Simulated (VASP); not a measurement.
# PrAlF (P4/mmm) in VASP: single point with PBE

Aim: the single point of PrAlF with PBE.

Everything below comes from runs of VASP 6.6.1. Logs are shortened: lines on timing, memory, paths and dates and some standing lists are left out, and cuts for length are marked.

## (1) The cell of the first run

Symmetry: P4/mmm, No. 123, tetragonal system. Conventional cell: a = 4.137 Å, b = 4.137 Å, c = 3.364 Å, α = 90.00°, β = 90.00°, γ = 90.00°. Within 2.2 Å of Pr (site symmetry 4/mmm) lie 2 F at 1.68 Å. Within 3.9 Å of Al (site symmetry 4/mmm) lie 4 Pr at 2.93 Å and 2 Al at 3.36 Å and 8 F at 3.37 Å. F (site symmetry 4/mmm) has 2 Pr at 1.68 Å within 2.2 Å.

## (2) Single point, PBE

INCAR

```
PREC = Accurate ; ENCUT = 520
EDIFF = 1E-7 ; ISMEAR = 0
SIGMA = 0.1 ; LREAL = F
LASPH = T ; NELM = 60
ALGO = Normal ; ISIF = 2
LWAVE = F ; LCHARG = F
GGA = PE ; NBANDS = 18
```

KPOINTS

```
Automatic mesh
0
Gamma
  4 4 6
```

POSCAR

```
PrAlF
1.0
    4.1372674000      0.0000000000      0.0000000000
    0.0000000000      4.1372674000      0.0000000000
    0.0000000000      0.0000000000      3.3640533700
Pr Al F
1 1 1
Direct
    0.5000000000      0.5000000000      0.0000000000
    0.0000000000      0.0000000000      0.0000000000
    0.5000000000      0.5000000000      0.5000000000
```

Potentials or basis: VASP PAW PBE potentials, release 64 (Pr, Al, F).

On the command line:

```console
$ cat potpaw_PBE.64/Pr/POTCAR potpaw_PBE.64/Al/POTCAR potpaw_PBE.64/F/POTCAR > POTCAR
$ mpirun -np 1 vasp_std > vasp.out
```

OUTCAR:

```text
PREC = Accurate
   ENCUT = 520
   EDIFF = 1E-7
   ISMEAR = 0
   LREAL = F
   LASPH = T
   NELM = 60
   ISIF = 2
   GGA = PE

 ion  position               nearest neighbor table
   1  0.500  0.500  0.000-   3 1.68   3 1.68   2 2.93   2 2.93   2 2.93   2 2.93
   2  0.000  0.000  0.000-   1 2.93   1 2.93   1 2.93   1 2.93
   3  0.500  0.500  0.500-   1 1.68   1 1.68

  LATTYP: Found a simple tetragonal cell.
 ALAT       =     4.1372674000
 C/A-ratio  =     0.8131099696

  Lattice vectors:

 A1 = (   4.1372674000,   0.0000000000,   0.0000000000)
 A2 = (   0.0000000000,   4.1372674000,   0.0000000000)
 A3 = (   0.0000000000,   0.0000000000,   3.3640533700)

Analysis of symmetry for initial positions (statically):
=====================================================================
 Subroutine PRICEL returns:
 Original cell was already a primitive cell.

 Routine SETGRP: Setting up the symmetry group for a
 simple tetragonal supercell.

 Subroutine GETGRP returns: Found 16 space group operations
 (whereof 16 operations were pure point group operations)
 out of a pool of 16 trial point group operations.

The static configuration has the point symmetry D_4h.

Analysis of symmetry for dynamics (positions and initial velocities):
=====================================================================
 Subroutine PRICEL returns:
 Original cell was already a primitive cell.

 Routine SETGRP: Setting up the symmetry group for a
 simple tetragonal supercell.

 Subroutine GETGRP returns: Found 16 space group operations
 (whereof 16 operations were pure point group operations)
 out of a pool of 16 trial point group operations.

The dynamic configuration has the point symmetry D_4h.

 Subroutine INISYM returns: Found 16 space group operations
 (whereof 16 operations are pure point group operations),
 and found     1 'primitive' translations

----------------------------------------------------------------------------------------

                                     Primitive cell

  volume of cell :      57.5824

  direct lattice vectors                    reciprocal lattice vectors
     4.137267400  0.000000000  0.000000000     0.241705431  0.000000000  0.000000000
     0.000000000  4.137267400  0.000000000     0.000000000  0.241705431  0.000000000
     0.000000000  0.000000000  3.364053370     0.000000000  0.000000000  0.297260444

  length of vectors
     4.137267400  4.137267400  3.364053370     0.241705431  0.241705431  0.297260444

  position of ions in fractional coordinates (direct lattice)
     0.500000000  0.500000000  0.000000000
     0.000000000  0.000000000  0.000000000
     0.500000000  0.500000000  0.500000000

  ion indices of the primitive-cell ions
   primitive index   ion index
                 1           1
                 2           2
                 3           3

----------------------------------------------------------------------------------------

 KPOINTS: Automatic mesh

Automatic generation of k-mesh.
 Grid dimensions read from file:
 generate k-points for:    4    4    6

 Generating k-lattice:

  Cartesian coordinates                     Fractional coordinates (reciprocal lattice)
     0.060426358  0.000000000  0.000000000     0.250000000  0.000000000  0.000000000
     0.000000000  0.060426358  0.000000000     0.000000000  0.250000000  0.000000000
     0.000000000  0.000000000  0.049543407     0.000000000  0.000000000  0.166666667

  Length of vectors
     0.060426358  0.060426358  0.049543407

  Shift w.r.t. Gamma in fractional coordinates (k-lattice)
     0.000000000  0.000000000  0.000000000

 Subroutine IBZKPT returns following result:
 ===========================================

 Found     24 irreducible k-points:

 Following reciprocal coordinates:
            Coordinates               Weight
  0.000000  0.000000  0.000000      1.000000
  0.250000  0.000000  0.000000      4.000000
  0.500000  0.000000  0.000000      2.000000
  0.250000  0.250000  0.000000      4.000000
  0.500000  0.250000  0.000000      4.000000
  0.500000  0.500000  0.000000      1.000000
[... 16 lines left out ...]
  0.500000  0.250000  0.500000      4.000000
  0.500000  0.500000  0.500000      1.000000
   k-points           NKPTS =     24   k-points in BZ     NKDIM =     24   number of bands    NBANDS=     18
   number of dos      NEDOS =    301   number of ions     NIONS =      3
   total plane-waves  NPLWV =  28672
   dimension x,y,z NGX =    32 NGY =   32 NGZ =   28
   dimension x,y,z NGXF=    64 NGYF=   64 NGZF=   56
   ions per type =               1   1   1
   NGX,Y,Z   is equivalent  to a cutoff of  12.86, 12.86, 13.84 a.u.
   NGXF,Y,Z  is equivalent  to a cutoff of  25.72, 25.72, 27.67 a.u.
 SYSTEM =  unknown system
   PREC   = accura    normal or accurate (medium, high low for compatibility)
   ISTART =      0    job   : 0-new  1-cont  2-samecut
   ICHARG =      2    charge: 1-file 2-atom 10-const
   ISPIN  =      1    spin polarized calculation?
   LNONCOLLINEAR =      F non collinear calculations
   LSORBIT =      F    spin-orbit coupling
   LASPH  =      T    aspherical Exc in radial PAW
   ENCUT  =  520.0 eV  38.22 Ry    6.18 a.u.   7.69  7.69  6.25*2*pi/ulx,y,z
   NELM   =     60;   NELMIN=  2; NELMDL= -5     # of ELM steps
   EDIFF  = 0.1E-06   stopping-criterion for ELM
   LREAL  =      F    real-space projection
   EDIFFG = 0.1E-05   stopping-criterion for IOM
   NSW    =      0    number of steps for IOM
   IBRION =     -1    ionic relax: 0-MD 1-quasi-New 2-CG
   NFREE  =      0    steps in history (QN), initial steepest desc. (CG)
   ISIF   =      2    stress and relaxation
   ISYM   =      2    0-nonsym 1-usesym 2-fastsym
   POTIM  = 0.5000    time-step for ionic-motion
   TEBEG  =    0.0;   TEEND  =   0.0 temperature during run
   PSTRESS=    0.0 pullay stress
   NELECT =      23.0000    total number of electrons
   NUPDOWN=      -1.0000    fix difference up-down
   EMIN   =  10.00;   EMAX   =-10.00  energy-range for DOS
   EFERMI =   0.00;   METHOD = LEGACY
   ISMEAR =     0;   SIGMA  =   0.10  broadening in eV -4-tet -1-fermi 0-gaus
   EFERMI_NEDOS =   21; number of points for ismear=-14 and -15
   IALGO  =     38    algorithm
   IMIX   =      4    mixing-type and parameters
     AMIX     =   0.40;   BMIX     =  1.00
     AMIX_MAG =   1.60;   BMIX_MAG =  1.00
  volume/ion in A,a.u.               =      19.19       129.53
  Fermi-wavevector in a.u.,A,eV,Ry     =   1.205649  2.278346 19.777274  1.453589
  Thomas-Fermi vector in A             =   2.341339
   LORBIT       =      0    0 simple, 1 ext, 2 COOP (PROOUT), +10 PAW based schemes
   GGA     = PE    functional components
   LHFCALC =     F    Hartree Fock is set to
   AEXX    =    0.0000 exact exchange contribution
   IVDW    =     0    specifies the selected vdW correction
   LEPSILON=     F    determine dielectric tensor
   LRPA    =     F    only Hartree local field effects (RPA)
 non-spin polarized calculation
 Gauss-broadening in eV      SIGMA  =   0.10
  energy-cutoff  :      520.00
  volume of cell :       57.58
 maximum number of plane-waves:      1565
 NGX is ok and might be reduce to    32
   NGX = 15   NGY = 15   NGZ = 13

 number of electron      23.0000009 magnetization

 Free energy of the ion-electron system (eV)
  ---------------------------------------------------
  ext. energy  EPLUGINS =         0.00000000
  ---------------------------------------------------
  free energy    TOTEN  =        -6.38001462 eV

  energy without entropy =       -6.33713438  energy(sigma->0) =       -6.35857450

 E-fermi :   6.3456     XC(G=0): -10.0759

 val. band max:        6.3426644326   @ k =   0.0000   0.0000   0.1667
 cond. band min:       6.3485757401   @ k =   0.2500   0.0000   0.0000
 fundamental gap:      0.0059113075
 Fermi energy:         6.3455948797

 k-point     1 :       0.0000    0.0000    0.0000
  band No.  band energies     occupation
      1     -32.4111      2.00000
      2     -22.0187      2.00000
      3     -18.2601      2.00000
      4     -12.3733      2.00000
      5     -12.3733      2.00000
      6      -4.4418      2.00000
[... 10 lines left out ...]
     17       8.3816      0.00000
     18       9.4752      0.00000

 k-point     2 :       0.2500    0.0000    0.0000
  band No.  band energies     occupation
      1     -32.4069      2.00000
      2     -22.0142      2.00000
      3     -18.2578      2.00000
      4     -12.5084      2.00000
      5     -12.3598      2.00000
      6      -4.4843      2.00000
[... 10 lines left out ...]
     17       7.5813      0.00000
     18       8.6637      0.00000

 k-point     3 :       0.5000    0.0000    0.0000
  band No.  band energies     occupation
      1     -32.4029      2.00000
      2     -22.0098      2.00000
      3     -18.2558      2.00000
      4     -12.6382      2.00000
      5     -12.3464      2.00000
      6      -4.5236      2.00000
[... 10 lines left out ...]
     17       7.5846      0.00000
     18       8.5589      0.00000

 k-point     4 :       0.2500    0.2500    0.0000
  band No.  band energies     occupation
      1     -32.4030      2.00000
      2     -22.0100      2.00000
      3     -18.2556      2.00000
      4     -12.4958      2.00000
      5     -12.4800      2.00000
      6      -4.4807      2.00000
[... 375 lines left out ...]
      4     -11.4445      2.00000
      5      -7.1140      2.00000
      6      -6.6058      2.00000
[... 10 lines left out ...]
     17       7.0103      0.00000
     18       7.2304      0.00000

 k-point    23 :       0.5000    0.2500    0.5000
  band No.  band energies     occupation
      1     -30.4477      2.00000
      2     -28.1658      2.00000
      3     -11.5773      2.00000
      4     -11.4318      2.00000
      5      -7.0962      2.00000
      6      -6.6595      2.00000
[... 10 lines left out ...]
     17       6.7492      0.00000
     18       7.0047      0.00000

 k-point    24 :       0.5000    0.5000    0.5000
  band No.  band energies     occupation
      1     -30.4427      2.00000
      2     -28.1644      2.00000
      3     -11.5506      2.00000
      4     -11.5506      2.00000
      5      -7.0809      2.00000
      6      -6.6468      2.00000
[... 10 lines left out ...]
     17       7.3199      0.00000
     18       8.5923      0.00000

------------------------ aborting loop because EDIFF is reached ----------------------------------------

  FORCE on cell =-STRESS in cart. coord.  units (eV):
  Direction    XX          YY          ZZ          XY          YZ          ZX
  --------------------------------------------------------------------------------------
  -------------------------------------------------------------------------------------
  Total        3.7351543      3.7351543     65.2847805      0.0000000     -0.0000000     -0.0000000
  in kB      103.9271621    103.9271621   1816.4877416      0.0000000     -0.0000000     -0.0000000
  external PRESSURE =     674.7806886 kB  Pullay stress =       0.0000000 kB

 VOLUME and BASIS-vectors are now :
 -----------------------------------------------------------------------------
  energy-cutoff  :      520.00
  volume of cell :       57.58
      direct lattice vectors                 reciprocal lattice vectors
     4.137267400  0.000000000  0.000000000     0.241705431  0.000000000  0.000000000
     0.000000000  4.137267400  0.000000000     0.000000000  0.241705431  0.000000000
     0.000000000  0.000000000  3.364053370     0.000000000  0.000000000  0.297260444

 POSITION                                       TOTAL-FORCE (eV/Angst)
 -----------------------------------------------------------------------------------
      2.06863      2.06863      0.00000         0.000000      0.000000      0.000000
      0.00000      0.00000      0.00000         0.000000      0.000000      0.000000
      2.06863      2.06863      1.68203         0.000000      0.000000      0.000000
 -----------------------------------------------------------------------------------
    total drift:                                0.000000     -0.000000     -0.000000

  FREE ENERGIE OF THE ION-ELECTRON SYSTEM (eV)
  ---------------------------------------------------
  free  energy   TOTEN  =        -6.3800146245 eV

  energy  without entropy=       -6.3371343827  energy(sigma->0) =       -6.35857450
```

Run time: 52 s. Hardware: 1 thread of Intel Xeon 6975P-C, shared host; peak memory 0.2 GiB.

What came out:

```
Free energy : -6.3800 eV
Pressure    : 67.5 GPa
```

Levels at points of the mesh, in eV from the Fermi level:
```tsv
k point	band 7	band 8	band 9	band 10	band 11	band 12	band 13	band 14	band 15	band 16
(0.00, 0.00, 0.00)	-10.79	-6.50	-4.45	-0.93	-0.02	-0.02	0.27	0.33	1.13	1.13
(0.50, 0.00, 0.00)	-10.78	-4.42	-4.39	-3.02	-0.84	0.15	0.30	0.31	0.36	1.19
(0.50, 0.50, 0.00)	-10.85	-5.38	-4.33	-0.29	-0.29	0.25	0.33	0.33	0.35	1.54
(0.00, 0.00, 0.50)	-12.89	-12.04	-4.00	-2.27	-0.01	-0.01	-0.01	0.17	0.23	0.23
(0.50, 0.00, 0.50)	-12.88	-12.00	-2.16	-1.11	-0.94	-0.17	0.07	0.09	0.10	0.30
(0.50, 0.50, 0.50)	-12.99	-11.98	-3.48	-1.06	-0.16	-0.16	0.22	0.32	0.32	0.61
```

Caveat: the k points lie up to 0.38 Å⁻¹ apart; spin-orbit coupling is left out, which moves the levels of the heavy elements; an odd number of electrons without spin polarisation forces a metal; a magnetic or distorted state may lie lower; the run has no spin polarisation; without U or exact exchange the f levels are misplaced, which can close gaps and shift moments and volumes.
